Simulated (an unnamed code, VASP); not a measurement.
CdSe: VASP beside the unnamed code

POSCAR

```
CdSe
1.0
    4.6022437423      0.0000000000      0.0000000000
   -2.3011218711      3.9856599953      0.0000000000
    0.0000000000      0.0000000000      6.0016225389
Cd Se
2 2
Direct
    0.3333333333      0.6666666667      0.2500000000
    0.6666666667      0.3333333333      0.7500000000
    0.6666666667      0.3333333333      0.2500000000
    0.3333333333      0.6666666667      0.7500000000
```

File INCAR.step1:

```
PREC = Accurate
ENCUT = 520
EDIFF = 1E-5
ISMEAR = 0
SIGMA = 0.01
LREAL = F
LASPH = T
NELM = 80
ALGO = Normal
ISIF = 2
LWAVE = T
GGA = PE
NBANDS = 26
KPAR = 2
```

The input INCAR.step2:

```
PREC = Accurate
ENCUT = 520
EDIFF = 1E-7
ISMEAR = 0
SIGMA = 0.01
LREAL = F
LASPH = T
NELM = 80
ALGO = Normal
ISIF = 2
LWAVE = F
LCHARG = T
GGA = PE
LHFCALC = T
HFSCREEN = 0.2079
PRECFOCK = Normal
LVHAR = T
ISTART = 1
NBANDS = 26
KPAR = 2
```

The input KPOINTS:

```
Automatic mesh
0
Gamma
  6 6 2
```

Input for the unnamed code:

```yaml
crystal:
  lattice:
    - [4.6022437423, 0.0, 0.0]
    - [-2.3011218711, 3.9856599953, 0.0]
    - [0.0, 0.0, 6.0016225389]
  atoms:
    - { symbol: Cd, position: [0.3333333333, 0.6666666667, 0.25] }
    - { symbol: Cd, position: [0.6666666667, 0.3333333333, 0.75] }
    - { symbol: Se, position: [0.6666666667, 0.3333333333, 0.25] }
    - { symbol: Se, position: [0.3333333333, 0.6666666667, 0.75] }
kpoints:
  mp_grid: { grid: [6, 6, 2] }
  band_path:
    path:
      - [0.0, 0.0, 0.0]
      - [0.5, 0.0, 0.0]
      - [0.3333333333, 0.3333333333, 0.0]
      - [0.0, 0.0, 0.5]
      - [0.5, 0.0, 0.5]
      - [0.3333333333, 0.3333333333, 0.5]
    npoints: 1
hamiltonian:
  xc: hse06
scf:
  occupations: { method: fixed }
  n_extra_bands: 5
output:
  forces: true
  stress: true
  eigenvalues: true
```

Alike in both runs: task single point; functional HSE06; k mesh 6 × 6 × 2; no spin polarisation.

|  | VASP | unnamed code |
| --- | --- | --- |
| version | VASP 6.6.1 | unnamed code |
| potentials or method | VASP PAW PBE potentials, release 64 (Cd, Se) | plane waves, PAW |
| plane-wave cutoff (eV) | 520 | 420 |
| occupations | gaussian, width 0.01 eV | fixed |
| valence electrons in the cell | 36 | 72 |

VASP gave:

| Property | Result |
| --- | --- |
| gap on the k mesh at the Fermi level (eV) | 1.17 |
| pressure (GPa) | 0.4 |
| traceless stress, the component that is largest in VASP (GPa) | -0.06 |

Problem. Estimate the unnamed code's values.

Solution. gap on the k mesh at the Fermi level (eV): 1.16; pressure (GPa): 0.2; traceless stress, the component that is largest in VASP (GPa): 0.04.

VASP's potentials hold 36 valence electrons a cell and the unnamed code's 72, so a difference there can come from the potentials and not from the codes. The unnamed code's warnings: stress exchange threshold loose, stress scf threshold loose.

The k mesh is coarse, so the values compare programs but aren't converged.

Time and hardware:

- unnamed code: 112 s of wall time on 4 threads of an Arm Neoverse N1, started by `dft run input.yaml --threads 4 --pin off --max-ram 3686MiB --backend cpu --events-out ev --progress --plain --runs-dir out`.

Each run was timed once on a host shared with other jobs, which can slow it. A run may also have computed things that aren't shown. The unnamed code was a development build.
